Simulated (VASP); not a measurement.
A run of VASP 6.6.1 is set up as follows.

Contents of INCAR:

```
SYSTEM = Ti
  PREC = Accurate
  ENCUT = 600
  EDIFF = 1E-7
  ISMEAR = 0
  SIGMA = 0.1
  LREAL = .FALSE.
  LASPH = .TRUE.
  NELM = 60
  ALGO = Normal
  ISIF = 3
  LWAVE = .FALSE.
  LCHARG = .FALSE.
  IBRION = 2
  NSW = 100
  EDIFFG = -0.05
```

KPOINTS

```
Automatic mesh
0
G
  9 9 4
  0 0 0
```

File POSCAR:

```
Ti
1.0
    2.9357319200      0.0000000000      0.0000000000
   -1.4678659600      2.5424184200      0.0000000000
    0.0000000000      0.0000000000      4.6408561500
Ti
2
Direct
    0.3333333300      0.6666666700      0.2500000000
    0.6666666700      0.3333333300      0.7500000000
```

Potentials or basis: VASP PAW LDA potentials, release 64 (Ti_sv).

Command:

```console
$ cat potpaw_LDA.64/Ti_sv/POTCAR > POTCAR
$ mpirun -np 1 vasp_std > vasp.out
```

(1) Predict the relaxed volume.

(2) Estimate the relaxed cell.

Results:

(1) 16.09 Å³/atom.

(2) a = 2.866 Å, b = 2.866 Å, c = 4.521 Å, α = 90.00°, β = 90.00°, γ = 120.00°.

Run time: the LDA cell relaxation behind this (2 atoms in its input) took 29 s on one MPI rank of AMD EPYC 9R45 (Zen 5). The host was shared with other jobs.
